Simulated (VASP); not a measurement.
# ZnO in VASP: single point with PBE+D3(BJ)

Aim: the single point of ZnO with PBE+D3(BJ).

All numbers are computed with VASP 6.6.1; they aren't measurements. Logs are shortened: lines on timing, memory, paths and dates and some standing lists are left out, and cuts for length are marked.

## (1) The cell of the first run

The cell holds a slab with vacuum, 2 atoms: a = 3.271 Å, b = 3.271 Å, c = 20.376 Å, α = 90.00°, β = 90.00°, γ = 120.00°.

## (2) Single point, PBE+D3(BJ)

Contents of INCAR:

```
PREC = Accurate ; ENCUT = 520
EDIFF = 1E-6 ; ISMEAR = 0
SIGMA = 0.05 ; LREAL = False
LASPH = True ; NELM = 120
ALGO = Normal ; ISIF = 2
LWAVE = False ; LCHARG = False
LDIPOL = True ; IDIPOL = 3
DIPOL = 0.5 0.5 0.500 ; GGA = PE
IVDW = 12 ; NBANDS = 16
GGA_COMPAT = False ; NELMDL = -8
```

Contents of KPOINTS:

```
regular mesh
0
Gamma
  12 12 1
```

Contents of POSCAR:

```
ZnO
1.0
    3.2712527953      0.0000000000      0.0000000000
   -1.6356263976      2.8329880229      0.0000000000
    0.0000000000      0.0000000000     20.3760001565
Zn O
1 1
Direct
    0.3333333333      0.6666666667      0.5000005228
    0.6666666667      0.3333333333      0.4999994772
```

Potentials or basis: VASP PAW PBE potentials, release 64 (Zn, O).

Run with:

```sh
cat potpaw_PBE.64/Zn/POTCAR potpaw_PBE.64/O/POTCAR > POTCAR
mpirun -np 1 vasp_std > vasp.out
```

OUTCAR:

```text
PREC = Accurate
   ENCUT = 520
   EDIFF = 1E-6
   ISMEAR = 0
   LREAL = False
   LASPH = True
   NELM = 120
   ISIF = 2
   GGA = PE
   IVDW = 12
   NELMDL = -8
 IVDW          = 12

 ion  position               nearest neighbor table
   1  0.333  0.667  0.500-   2 1.89   2 1.89   2 1.89
   2  0.667  0.333  0.500-   1 1.89   1 1.89   1 1.89

  LATTYP: Found a hexagonal cell.
 ALAT       =     3.2712527953
 C/A-ratio  =     6.2288063416

  Lattice vectors:

 A1 = (   3.2712527953,   0.0000000000,   0.0000000000)
 A2 = (  -1.6356263976,   2.8329880229,   0.0000000000)
 A3 = (   0.0000000000,   0.0000000000,  20.3760001565)

Analysis of symmetry for initial positions (statically):
=====================================================================
 Subroutine PRICEL returns:
 Original cell was already a primitive cell.

 Routine SETGRP: Setting up the symmetry group for a
 hexagonal supercell.

 Subroutine GETGRP returns: Found 12 space group operations
 (whereof 12 operations were pure point group operations)
 out of a pool of 24 trial point group operations.

The static configuration has the point symmetry D_3h.

Analysis of symmetry for dynamics (positions and initial velocities):
=====================================================================
 Subroutine PRICEL returns:
 Original cell was already a primitive cell.

 Routine SETGRP: Setting up the symmetry group for a
 hexagonal supercell.

 Subroutine GETGRP returns: Found 12 space group operations
 (whereof 12 operations were pure point group operations)
 out of a pool of 24 trial point group operations.

The dynamic configuration has the point symmetry D_3h.

 Subroutine INISYM returns: Found 12 space group operations
 (whereof 12 operations are pure point group operations),
 and found     1 'primitive' translations

----------------------------------------------------------------------------------------

                                     Primitive cell

  volume of cell :     188.8330

  direct lattice vectors                    reciprocal lattice vectors
     3.271252795  0.000000000  0.000000000     0.305693281  0.176492098  0.000000000
    -1.635626398  2.832988023  0.000000000     0.000000000  0.352984196  0.000000000
     0.000000000  0.000000000 20.376000157     0.000000000  0.000000000  0.049077346

  length of vectors
     3.271252795  3.271252795 20.376000157     0.352984196  0.352984196  0.049077346

  position of ions in fractional coordinates (direct lattice)
     0.333333333  0.666666667  0.500000523
     0.666666667  0.333333333  0.499999477

  ion indices of the primitive-cell ions
   primitive index   ion index
                 1           1
                 2           2

----------------------------------------------------------------------------------------

 KPOINTS: regular mesh

Automatic generation of k-mesh.
 Grid dimensions read from file:
 generate k-points for:   12   12    1

 Generating k-lattice:

  Cartesian coordinates                     Fractional coordinates (reciprocal lattice)
     0.025474440  0.014707675  0.000000000     0.083333333 -0.000000000  0.000000000
     0.000000000  0.029415350  0.000000000     0.000000000  0.083333333  0.000000000
     0.000000000  0.000000000  0.049077346     0.000000000  0.000000000  1.000000000

  Length of vectors
     0.029415350  0.029415350  0.049077346

  Shift w.r.t. Gamma in fractional coordinates (k-lattice)
     0.000000000  0.000000000  0.000000000

 Subroutine IBZKPT returns following result:
 ===========================================

 Found     19 irreducible k-points:

 Following reciprocal coordinates:
            Coordinates               Weight
  0.000000  0.000000  0.000000      1.000000
  0.083333  0.000000  0.000000      6.000000
  0.166667  0.000000  0.000000      6.000000
  0.250000  0.000000  0.000000      6.000000
  0.333333  0.000000  0.000000      6.000000
  0.416667  0.000000  0.000000      6.000000
[... 11 lines left out ...]
  0.333333  0.250000  0.000000     12.000000
  0.333333  0.333333  0.000000      2.000000
   k-points           NKPTS =     19   k-points in BZ     NKDIM =     19   number of bands    NBANDS=     16
   number of dos      NEDOS =    301   number of ions     NIONS =      2
   total plane-waves  NPLWV =  92160
   dimension x,y,z NGX =    24 NGY =   24 NGZ =  160
   dimension x,y,z NGXF=    48 NGYF=   48 NGZF=  320
   ions per type =               1   1
   NGX,Y,Z   is equivalent  to a cutoff of  12.20, 12.20, 13.05 a.u.
   NGXF,Y,Z  is equivalent  to a cutoff of  24.39, 24.39, 26.11 a.u.
 SYSTEM =  unknown system
   PREC   = accura    normal or accurate (medium, high low for compatibility)
   ISTART =      0    job   : 0-new  1-cont  2-samecut
   ICHARG =      2    charge: 1-file 2-atom 10-const
   ISPIN  =      1    spin polarized calculation?
   LNONCOLLINEAR =      F non collinear calculations
   LSORBIT =      F    spin-orbit coupling
   LASPH  =      T    aspherical Exc in radial PAW
   ENCUT  =  520.0 eV  38.22 Ry    6.18 a.u.   6.08  6.08 37.89*2*pi/ulx,y,z
   NELM   =    120;   NELMIN=  2; NELMDL= -8     # of ELM steps
   EDIFF  = 0.1E-05   stopping-criterion for ELM
   LREAL  =      F    real-space projection
   EDIFFG = 0.1E-04   stopping-criterion for IOM
   NSW    =      0    number of steps for IOM
   IBRION =     -1    ionic relax: 0-MD 1-quasi-New 2-CG
   NFREE  =      0    steps in history (QN), initial steepest desc. (CG)
   ISIF   =      2    stress and relaxation
   ISYM   =      2    0-nonsym 1-usesym 2-fastsym
   POTIM  = 0.5000    time-step for ionic-motion
   TEBEG  =    0.0;   TEEND  =   0.0 temperature during run
   PSTRESS=    0.0 pullay stress
   NELECT =      18.0000    total number of electrons
   NUPDOWN=      -1.0000    fix difference up-down
   EMIN   =  10.00;   EMAX   =-10.00  energy-range for DOS
   EFERMI =   0.00;   METHOD = LEGACY
   ISMEAR =     0;   SIGMA  =   0.05  broadening in eV -4-tet -1-fermi 0-gaus
   EFERMI_NEDOS =   21; number of points for ismear=-14 and -15
   IALGO  =     38    algorithm
   IMIX   =      4    mixing-type and parameters
     AMIX     =   0.40;   BMIX     =  1.00
     AMIX_MAG =   1.60;   BMIX_MAG =  1.00
  volume/ion in A,a.u.               =      94.42       637.15
  Fermi-wavevector in a.u.,A,eV,Ry     =   0.747836  1.413205  7.609178  0.559259
  Thomas-Fermi vector in A             =   1.843984
   LORBIT       =      0    0 simple, 1 ext, 2 COOP (PROOUT), +10 PAW based schemes
   GGA     = PE    functional components
   LHFCALC =     F    Hartree Fock is set to
   AEXX    =    0.0000 exact exchange contribution
   IVDW    =    12    specifies the selected vdW correction
   LEPSILON=     F    determine dielectric tensor
   LRPA    =     F    only Hartree local field effects (RPA)
 non-spin polarized calculation
 Gauss-broadening in eV      SIGMA  =   0.05
  energy-cutoff  :      520.00
  volume of cell :      188.83
 maximum number of plane-waves:      5154
   NGX = 13   NGY = 13   NGZ = 75

 dipolmoment           0.000000      0.000000     -0.000000 electrons x Angstroem

 number of electron      18.0000015 magnetization

 dipolmoment           0.000000      0.000000      0.000015 electrons x Angstroem

 Free energy of the ion-electron system (eV)
  ---------------------------------------------------
  ext. energy  EPLUGINS =         0.00000000
  ---------------------------------------------------
  free energy    TOTEN  =        -8.47808230 eV

  energy without entropy =       -8.47808230  energy(sigma->0) =       -8.47808230

 E-fermi :  -4.1093     XC(G=0):  -1.9956

 val. band max:       -4.3743397564   @ k =   0.0000   0.0000   0.0000
 cond. band min:      -2.7156867150   @ k =   0.0000   0.0000   0.0000
 fundamental gap:      1.6586530414
 Fermi energy:        -4.1093137534

 k-point     1 :       0.0000    0.0000    0.0000
  band No.  band energies     occupation
      1     -21.9147      2.00000
      2     -10.5522      2.00000
      3     -10.5522      2.00000
      4      -9.1774      2.00000
      5      -9.1384      2.00000
      6      -9.1384      2.00000
[... 8 lines left out ...]
     15       2.9347      0.00000
     16       3.0415      0.00000

 k-point     2 :       0.0833    0.0000    0.0000
  band No.  band energies     occupation
      1     -21.8830      2.00000
      2     -10.5673      2.00000
      3     -10.5049      2.00000
      4      -9.1930      2.00000
      5      -9.1678      2.00000
      6      -9.1412      2.00000
[... 8 lines left out ...]
     15       3.0741      0.00000
     16       3.1395      0.00000

 k-point     3 :       0.1667    0.0000    0.0000
  band No.  band energies     occupation
      1     -21.7955      2.00000
      2     -10.5941      2.00000
      3     -10.3682      2.00000
      4      -9.3210      2.00000
      5      -9.1488      2.00000
      6      -9.1418      2.00000
[... 8 lines left out ...]
     15       3.4355      0.00000
     16       3.4867      0.00000

 k-point     4 :       0.2500    0.0000    0.0000
  band No.  band energies     occupation
      1     -21.6736      2.00000
      2     -10.5909      2.00000
      3     -10.1602      2.00000
      4      -9.4620      2.00000
      5      -9.1593      2.00000
      6      -9.1055      2.00000
[... 8 lines left out ...]
     15       3.9338      0.00000
     16       4.1480      0.00000
[... 229 lines left out ...]
 k-point    17 :       0.2500    0.2500    0.0000
  band No.  band energies     occupation
      1     -21.4243      2.00000
      2     -10.3093      2.00000
      3      -9.6314      2.00000
      4      -9.5323      2.00000
      5      -9.2318      2.00000
      6      -8.9634      2.00000
[... 8 lines left out ...]
     15       5.0478      0.00000
     16       5.6256      0.00000

 k-point    18 :       0.3333    0.2500    0.0000
  band No.  band energies     occupation
      1     -21.3782      2.00000
      2     -10.1757      2.00000
      3      -9.6498      2.00000
      4      -9.3663      2.00000
      5      -9.2521      2.00000
      6      -8.7741      2.00000
[... 8 lines left out ...]
     15       5.9677      0.00000
     16       6.0728      0.00000

 k-point    19 :       0.3333    0.3333    0.0000
  band No.  band energies     occupation
      1     -21.3618      2.00000
      2     -10.1114      2.00000
      3      -9.6493      2.00000
      4      -9.3064      2.00000
      5      -9.2671      2.00000
      6      -8.4810      2.00000
[... 8 lines left out ...]
     15       6.4544      0.00000
     16       6.9170      0.00000

------------------------ aborting loop because EDIFF is reached ----------------------------------------

 vacuum level on the upper side and lower side of the slab       (xc-potential included)        -0.199        -0.199

 Edisp (eV)   -0.16322

 E8    (eV) :    -0.0656

  FORCE on cell =-STRESS in cart. coord.  units (eV):
  Direction    XX          YY          ZZ          XY          YZ          ZX
  --------------------------------------------------------------------------------------
  -------------------------------------------------------------------------------------
  Total       0.24447     0.24447    -0.02586     0.00000     0.00000     0.00000
  in kB       2.07424     2.07424    -0.21945     0.00000     0.00000     0.00000
  external pressure =        1.31 kB  Pullay stress =        0.00 kB

 VOLUME and BASIS-vectors are now :
 -----------------------------------------------------------------------------
  energy-cutoff  :      520.00
  volume of cell :      188.83
      direct lattice vectors                 reciprocal lattice vectors
     3.271252795  0.000000000  0.000000000     0.305693281  0.176492098  0.000000000
    -1.635626398  2.832988023  0.000000000     0.000000000  0.352984196  0.000000000
     0.000000000  0.000000000 20.376000157     0.000000000  0.000000000  0.049077346

 POSITION                                       TOTAL-FORCE (eV/Angst)
 -----------------------------------------------------------------------------------
     -0.00000      1.88866     10.18801         0.000000     -0.000000      0.000000
      1.63563      0.94433     10.18799        -0.000000      0.000000      0.000000
 -----------------------------------------------------------------------------------
    total drift:                                0.000005     -0.000003      0.014182

  FREE ENERGIE OF THE ION-ELECTRON SYSTEM (eV)
  ---------------------------------------------------
  free  energy   TOTEN  =        -8.6413007394 eV

  energy  without entropy=       -8.6413007394  energy(sigma->0) =       -8.64130074

 vacuum level on the upper side and lower side of the slab         0.656         0.656
```

Run time: 2.5 min. Hardware: 1 thread of Intel Xeon 8259CL, shared host; peak memory 0.32 GiB.

What came out:

```
Free energy                : -8.6413 eV
Band gap on the k mesh     : 1.66 eV, direct
Dispersion energy per atom : -0.082 eV
```

Levels at points of the mesh, in eV from the valence-band top:
```
           k point  band 6  band 7  band 8  band 9  band 10  band 11  band 12  band 13
(0.00, 0.00, 0.00)   -4.76   -2.58    0.00    0.00     1.66     4.44     5.07     5.64
(0.50, 0.00, 0.00)   -4.60   -3.76   -1.88   -0.94     6.07     6.21     7.75     9.08
```
